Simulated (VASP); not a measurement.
Set up this calculation in VASP 6.6.1, as the native input.

```
Task                   : relaxation of cell and atoms
Functional             : revPBE
Potentials or basis    : VASP PAW PBE potentials, release 64 (Hg, S)
Cutoff                 : 500 eV
k mesh                 : 8 × 8 × 8
Occupations            : fermi-dirac, width 0.05 eV
Spin                   : no spin polarisation
Dipole correction      : no
Further INCAR settings : ALGO = Normal; EDIFF = 1e-07; IBRION = 2; EDIFFG = -0.005; NSW = 80; ISIF = 3
```

The structure of HgS (Metacinnabar) lies in POSCAR:

```
HgS
1.0
    0.0000000000      2.9258500000      2.9258500000
    2.9258500000      0.0000000000      2.9258500000
    2.9258500000      2.9258500000      0.0000000000
Hg S
1 1
Direct
    0.0000000000      0.0000000000      0.0000000000
    0.7500000000      0.7500000000      0.7500000000
```

One way to write it, as run:

INCAR

```
  PREC = Accurate
  ENCUT = 500
  EDIFF = 1E-7
  ISMEAR = -1
  SIGMA = 0.05
  LREAL = F
  LASPH = T
  NELM = 120
  ALGO = Normal
  ISIF = 3
  LWAVE = F
  LCHARG = F
  GGA = RE
  IBRION = 2
  NSW = 80
  EDIFFG = -0.005
  GGA_COMPAT = F
  NELMIN = 4
```

KPOINTS

```
Automatic mesh
0
Gamma
  8 8 8
```

Potentials or basis: VASP PAW PBE potentials, release 64 (Hg, S).

Run with:

```sh
$ cat potpaw_PBE.64/Hg/POTCAR potpaw_PBE.64/S/POTCAR > POTCAR
$ mpirun -np 1 vasp_std > vasp.out
```

It gave:

| Item | Value |
| --- | --- |
| Relaxed volume | 27.84 Å³/atom |
| Relaxed cell | a = 4.286 Å, b = 4.286 Å, c = 4.286 Å, α = 60.00°, β = 60.00°, γ = 60.00° |
| Space group after relaxing (to 0.05 Å) | F-43m (No. 216) |
| Energy gained by relaxing | 48.8 meV/atom |
| Ionic steps | 3 |
| Pressure after relaxing | 0.0 GPa |
| Band gap on the k mesh | zero (filled and empty bands touch) |

Caveat: the PAW data sets were made with another functional, which shifts forces and pressure a little; spin-orbit coupling is left out, which moves the levels of the heavy elements; the volume moved by +11 % from the deposited cell, more than functionals usually miss.

Run time: 38 s on 1 thread of Intel(R) Xeon(R) Platinum 8488C (Sapphire Rapids), with other jobs on the host, peak memory 0.18 GiB.
